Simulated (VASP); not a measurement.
# Mn2Ru (P4_2/mnm) in VASP: single point with r2SCAN

Aim: the single point of Mn2Ru with r2SCAN.

Program: VASP 6.6.1. These are calculated values, not measurements. Logs are shortened: lines on timing, memory, paths and dates and some standing lists are left out, and cuts for length are marked.

### 1 The cell of the first run

It takes space group P4_2/mnm (No. 136, tetragonal). Conventional cell: a = 4.442 Å, b = 4.442 Å, c = 4.508 Å, α = 90.00°, β = 90.00°, γ = 90.00°. Ru (site symmetry mmm) has 6 Mn at 2.14 to 2.47 Å within 2.8 Å. Within 2.7 Å of Mn (site symmetry m2m) lie 1 Mn at 2.01 Å and 3 Ru at 2.14 to 2.47 Å.

### 2 Single point, r2SCAN

Contents of POSCAR:

```
Mn2Ru
1.0
    4.4424750761      0.0000000000      0.0000000000
    0.0000000000      4.4424750761      0.0000000000
    0.0000000000      0.0000000000      4.5082679597
Ru Mn
2 4
Direct
    0.0000000000      0.0000000000      0.0000000000
    0.5000000000      0.5000000000      0.5000000000
    0.3401759554      0.3401759554      0.0000000000
    0.1598240446      0.8401759554      0.5000000000
    0.6598240446      0.6598240446      0.0000000000
    0.8401759554      0.1598240446      0.5000000000
```

Contents of INCAR.step1:

```
  ALGO = Normal
  EDIFF = 1E-5
  ENCUT = 550
  GGA = PE
  GGA_COMPAT = F
  ISMEAR = -1
  LASPH = T
  LCHARG = F
  LREAL = F
  LWAVE = T
  NBANDS = 49
  NELM = 120
  PREC = Accurate
  SIGMA = 0.1
```

Contents of INCAR.step2:

```
  ALGO = Normal
  EDIFF = 1E-6
  ENCUT = 550
  GGA_COMPAT = F
  ISIF = 2
  ISMEAR = -1
  ISTART = 1
  LASPH = T
  LCHARG = F
  LMIXTAU = T
  LREAL = F
  LWAVE = F
  METAGGA = R2SCAN
  NBANDS = 49
  NELM = 120
  PREC = Accurate
  SIGMA = 0.1
```

Contents of KPOINTS:

```
k-points
0
Gamma
  4 4 5
```

Potentials or basis: VASP PAW PBE potentials, release 64 (Ru_pv, Mn_pv).

On the command line:

```bash
> cat potpaw_PBE.64/Ru_pv/POTCAR potpaw_PBE.64/Mn_pv/POTCAR > POTCAR
> cp INCAR.step1 INCAR
> mpirun -np 1 vasp_std > vasp.out
> cp INCAR.step2 INCAR
> mpirun -np 1 vasp_std > vasp.out
```

OUTCAR:

```text
EDIFF = 1E-6
   ENCUT = 550
   ISIF = 2
   ISMEAR = -1
   ISTART = 1
   LASPH = T
   LREAL = F
   METAGGA = R2SCAN
   NELM = 120
   PREC = Accurate

 ion  position               nearest neighbor table
   1  0.000  0.000  0.000-   3 2.14   5 2.14   4 2.47   6 2.47   4 2.47   6 2.47
   2  0.500  0.500  0.500-   4 2.14   6 2.14   5 2.47   3 2.47   3 2.47   5 2.47
   3  0.340  0.340  0.000-   5 2.01   1 2.14   2 2.47   2 2.47
   4  0.160  0.840  0.500-   6 2.01   2 2.14   1 2.47   1 2.47
   5  0.660  0.660  0.000-   3 2.01   1 2.14   2 2.47   2 2.47
   6  0.840  0.160  0.500-   4 2.01   2 2.14   1 2.47   1 2.47

  LATTYP: Found a simple tetragonal cell.
 ALAT       =     4.4424750761
 C/A-ratio  =     1.0148099612

  Lattice vectors:

 A1 = (   4.4424750761,   0.0000000000,   0.0000000000)
 A2 = (   0.0000000000,   4.4424750761,   0.0000000000)
 A3 = (   0.0000000000,   0.0000000000,   4.5082679597)

Analysis of symmetry for initial positions (statically):
=====================================================================
 Subroutine PRICEL returns:
 Original cell was already a primitive cell.

 Routine SETGRP: Setting up the symmetry group for a
 simple tetragonal supercell.

 Subroutine GETGRP returns: Found 16 space group operations
 (whereof  8 operations were pure point group operations)
 out of a pool of 16 trial point group operations.

The static configuration has the point symmetry D_2h.
 The point group associated with its full space group is D_4h.

Analysis of symmetry for dynamics (positions and initial velocities):
=====================================================================
 Subroutine PRICEL returns:
 Original cell was already a primitive cell.

 Routine SETGRP: Setting up the symmetry group for a
 simple tetragonal supercell.

 Subroutine GETGRP returns: Found 16 space group operations
 (whereof  8 operations were pure point group operations)
 out of a pool of 16 trial point group operations.

The dynamic configuration has the point symmetry D_2h.
 The point group associated with its full space group is D_4h.

 Subroutine INISYM returns: Found 16 space group operations
 (whereof  8 operations are pure point group operations),
 and found     1 'primitive' translations

----------------------------------------------------------------------------------------

                                     Primitive cell

  volume of cell :      88.9733

  direct lattice vectors                    reciprocal lattice vectors
     4.442475076  0.000000000  0.000000000     0.225099743  0.000000000  0.000000000
     0.000000000  4.442475076  0.000000000     0.000000000  0.225099743  0.000000000
     0.000000000  0.000000000  4.508267960     0.000000000  0.000000000  0.221814677

  length of vectors
     4.442475076  4.442475076  4.508267960     0.225099743  0.225099743  0.221814677

  position of ions in fractional coordinates (direct lattice)
     0.000000000  0.000000000  0.000000000
     0.500000000  0.500000000  0.500000000
     0.340175955  0.340175955  0.000000000
     0.159824045  0.840175955  0.500000000
     0.659824045  0.659824045  0.000000000
     0.840175955  0.159824045  0.500000000

  ion indices of the primitive-cell ions
   primitive index   ion index
                 1           1
                 2           2
                 3           3
                 4           4
                 5           5
                 6           6

----------------------------------------------------------------------------------------

 KPOINTS: k-points

Automatic generation of k-mesh.
 Grid dimensions read from file:
 generate k-points for:    4    4    5

 Generating k-lattice:

  Cartesian coordinates                     Fractional coordinates (reciprocal lattice)
     0.056274936  0.000000000  0.000000000     0.250000000  0.000000000  0.000000000
     0.000000000  0.056274936  0.000000000     0.000000000  0.250000000  0.000000000
     0.000000000  0.000000000  0.044362935     0.000000000  0.000000000  0.200000000

  Length of vectors
     0.056274936  0.056274936  0.044362935

  Shift w.r.t. Gamma in fractional coordinates (k-lattice)
     0.000000000  0.000000000  0.000000000

 Subroutine IBZKPT returns following result:
 ===========================================

 Found     18 irreducible k-points:

 Following reciprocal coordinates:
            Coordinates               Weight
  0.000000  0.000000  0.000000      1.000000
  0.250000  0.000000  0.000000      4.000000
  0.500000  0.000000  0.000000      2.000000
  0.250000  0.250000  0.000000      4.000000
  0.500000  0.250000  0.000000      4.000000
  0.500000  0.500000  0.000000      1.000000
[... 10 lines left out ...]
  0.500000  0.250000  0.400000      8.000000
  0.500000  0.500000  0.400000      2.000000
   k-points           NKPTS =     18   k-points in BZ     NKDIM =     18   number of bands    NBANDS=     49
   number of dos      NEDOS =    301   number of ions     NIONS =      6
   total plane-waves  NPLWV =  46656
   dimension x,y,z NGX =    36 NGY =   36 NGZ =   36
   dimension x,y,z NGXF=    72 NGYF=   72 NGZF=   72
   ions per type =               2   4
   NGX,Y,Z   is equivalent  to a cutoff of  13.47, 13.47, 13.28 a.u.
   NGXF,Y,Z  is equivalent  to a cutoff of  26.94, 26.94, 26.55 a.u.
 SYSTEM =  unknown system
   PREC   = accura    normal or accurate (medium, high low for compatibility)
   ISTART =      1    job   : 0-new  1-cont  2-samecut
   ICHARG =      0    charge: 1-file 2-atom 10-const
   ISPIN  =      1    spin polarized calculation?
   LNONCOLLINEAR =      F non collinear calculations
   LSORBIT =      F    spin-orbit coupling
   LASPH  =      T    aspherical Exc in radial PAW
   ENCUT  =  550.0 eV  40.42 Ry    6.36 a.u.   8.49  8.49  8.62*2*pi/ulx,y,z
   NELM   =    120;   NELMIN=  2; NELMDL=  0     # of ELM steps
   EDIFF  = 0.1E-05   stopping-criterion for ELM
   LREAL  =      F    real-space projection
   EDIFFG = 0.1E-04   stopping-criterion for IOM
   NSW    =      0    number of steps for IOM
   IBRION =     -1    ionic relax: 0-MD 1-quasi-New 2-CG
   NFREE  =      0    steps in history (QN), initial steepest desc. (CG)
   ISIF   =      2    stress and relaxation
   ISYM   =      2    0-nonsym 1-usesym 2-fastsym
   POTIM  = 0.5000    time-step for ionic-motion
   TEBEG  =    0.0;   TEEND  =   0.0 temperature during run
   PSTRESS=    0.0 pullay stress
   NELECT =      80.0000    total number of electrons
   NUPDOWN=      -1.0000    fix difference up-down
   EMIN   =  10.00;   EMAX   =-10.00  energy-range for DOS
   EFERMI =   0.00;   METHOD = LEGACY
   ISMEAR =    -1;   SIGMA  =   0.10  broadening in eV -4-tet -1-fermi 0-gaus
   EFERMI_NEDOS =   21; number of points for ismear=-14 and -15
   IALGO  =     38    algorithm
   IMIX   =      4    mixing-type and parameters
     AMIX     =   0.40;   BMIX     =  1.00
     AMIX_MAG =   1.60;   BMIX_MAG =  1.00
  volume/ion in A,a.u.               =      14.83       100.07
  Fermi-wavevector in a.u.,A,eV,Ry     =   1.580101  2.985958 33.969938  2.496720
  Thomas-Fermi vector in A             =   2.680380
   LORBIT       =      0    0 simple, 1 ext, 2 COOP (PROOUT), +10 PAW based schemes
   METAGGA = R2SCAN    functional components
   LHFCALC =     F    Hartree Fock is set to
   AEXX    =    0.0000 exact exchange contribution
   IVDW    =     0    specifies the selected vdW correction
   LEPSILON=     F    determine dielectric tensor
   LRPA    =     F    only Hartree local field effects (RPA)
 non-spin polarized calculation
  energy-cutoff  :      550.00
  volume of cell :       88.97
 maximum number of plane-waves:      2624
 NGX is ok and might be reduce to    36

 number of electron      80.0000036 magnetization

 Free energy of the ion-electron system (eV)
  ---------------------------------------------------
  ext. energy  EPLUGINS =         0.00000000
  ---------------------------------------------------
  free energy    TOTEN  =       -99.28228724 eV

  energy without entropy =      -98.83231576  energy(sigma->0) =      -99.05730150

 E-fermi :   8.4132     XC(G=0): -13.4311

 val. band max:        8.4077367698   @ k =   0.5000   0.0000   0.0000
 cond. band min:       8.4261394260   @ k =   0.2500   0.2500   0.0000
 fundamental gap:      0.0184026562
 Fermi energy:         8.4131590612

 k-point     1 :       0.0000    0.0000    0.0000
  band No.  band energies     occupation
      1     -42.5929      2.00000
      2     -42.5820      2.00000
      3     -41.5991      2.00000
      4     -41.5315      2.00000
      5     -41.5256      2.00000
      6     -41.5256      2.00000
[... 41 lines left out ...]
     48      10.1608      0.00000
     49      10.3533      0.00000

 k-point     2 :       0.2500    0.0000    0.0000
  band No.  band energies     occupation
      1     -42.6403      2.00000
      2     -42.6331      2.00000
      3     -41.5890      2.00000
      4     -41.5410      2.00000
      5     -41.5217      2.00000
      6     -41.5207      2.00000
[... 41 lines left out ...]
     48       9.6357      0.00001
     49       9.9302      0.00000

 k-point     3 :       0.5000    0.0000    0.0000
  band No.  band energies     occupation
      1     -42.6813      2.00000
      2     -42.6813      2.00000
      3     -41.5647      2.00000
      4     -41.5647      2.00000
      5     -41.5227      2.00000
      6     -41.5227      2.00000
[... 41 lines left out ...]
     48       9.1073      0.00193
     49       9.9114      0.00000

 k-point     4 :       0.2500    0.2500    0.0000
  band No.  band energies     occupation
      1     -42.6813      2.00000
      2     -42.5870      2.00000
      3     -41.5816      2.00000
      4     -41.5477      2.00000
      5     -41.5304      2.00000
      6     -41.5239      2.00000
[... 665 lines left out ...]
     48      10.1609      0.00000
     49      10.2142      0.00000

 k-point    17 :       0.5000    0.2500    0.4000
  band No.  band energies     occupation
      1     -42.6412      2.00000
      2     -42.6412      2.00000
      3     -41.5433      2.00000
      4     -41.5433      2.00000
      5     -41.5246      2.00000
      6     -41.5246      2.00000
[... 41 lines left out ...]
     48       9.9534      0.00000
     49      10.4056      0.00000

 k-point    18 :       0.5000    0.5000    0.4000
  band No.  band energies     occupation
      1     -42.5918      2.00000
      2     -42.5918      2.00000
      3     -41.5396      2.00000
      4     -41.5396      2.00000
      5     -41.5342      2.00000
      6     -41.5342      2.00000
[... 41 lines left out ...]
     48       9.8641      0.00000
     49      10.1848      0.00000

------------------------ aborting loop because EDIFF is reached ----------------------------------------

  FORCE on cell =-STRESS in cart. coord.  units (eV):
  Direction    XX          YY          ZZ          XY          YZ          ZX
  --------------------------------------------------------------------------------------
  -------------------------------------------------------------------------------------
  Total        1.0743348      1.0743348      0.2616550      0.0000000      0.0000000      0.0000000
  in kB       19.3459701     19.3459701      4.7117253      0.0000000      0.0000000      0.0000000
  external PRESSURE =      14.4678885 kB  Pullay stress =       0.0000000 kB

 VOLUME and BASIS-vectors are now :
 -----------------------------------------------------------------------------
  energy-cutoff  :      550.00
  volume of cell :       88.97
      direct lattice vectors                 reciprocal lattice vectors
     4.442475076  0.000000000  0.000000000     0.225099743  0.000000000  0.000000000
     0.000000000  4.442475076  0.000000000     0.000000000  0.225099743  0.000000000
     0.000000000  0.000000000  4.508267960     0.000000000  0.000000000  0.221814677

 POSITION                                       TOTAL-FORCE (eV/Angst)
 -----------------------------------------------------------------------------------
      0.00000      0.00000      0.00000         0.000000      0.000000      0.000000
      2.22124      2.22124      2.25413         0.000000      0.000000      0.000000
      1.51122      1.51122      0.00000        -0.133388     -0.133388      0.000000
      0.71001      3.73246      2.25413         0.133388     -0.133388      0.000000
      2.93125      2.93125      0.00000         0.133388      0.133388     -0.000000
      3.73246      0.71001      2.25413        -0.133388      0.133388     -0.000000
 -----------------------------------------------------------------------------------
    total drift:                                0.000000      0.000000     -0.000000

  FREE ENERGIE OF THE ION-ELECTRON SYSTEM (eV)
  ---------------------------------------------------
  free  energy   TOTEN  =       -99.2822872372 eV

  energy  without entropy=      -98.8323157595  energy(sigma->0) =      -99.05730150
```

Wall time 4.7 min (1 thread of Intel Xeon 8481C, shared host); peak memory 0.25 GiB.

Results:

```
Free energy            : -99.2823 eV
Pressure               : 1.4 GPa
Largest force          : 0.189 eV/Å
Band gap on the k mesh : zero (bands 40 and 41 overlap by 0.50 eV)
```

Forces in eV/Å, atoms in the order of the input:
```
Ru   0.000  0.000  0.000
Ru   0.000  0.000  0.000
Mn  -0.133 -0.133  0.000
Mn   0.133 -0.133  0.000
Mn   0.133  0.133  0.000
Mn  -0.133  0.133  0.000
```

Stress tensor (GPa, compression positive):
```
1.93 0.00 0.00
0.00 1.93 0.00
0.00 0.00 0.47
```

Levels at points of the mesh, in eV from the Fermi level:
```tsv
k point	band 37	band 38	band 39	band 40	band 41	band 42	band 43	band 44
(0.00, 0.00, 0.00)	-0.35	0.09	0.09	0.15	0.32	0.33	0.33	0.33
(0.50, 0.00, 0.00)	-0.19	-0.19	-0.01	-0.01	0.07	0.07	0.07	0.07
(0.50, 0.50, 0.00)	-0.77	-0.77	-0.11	-0.11	0.19	0.19	0.64	0.64
```

Caveat: atoms lie so close that the PAW spheres overlap strongly, which falsifies energies and pressures; the PAW data sets were made with another functional, which shifts forces and pressure a little; the run has no spin polarisation. Spin polarisation is off, so any magnetic state and its effect on volume and gap are missing.
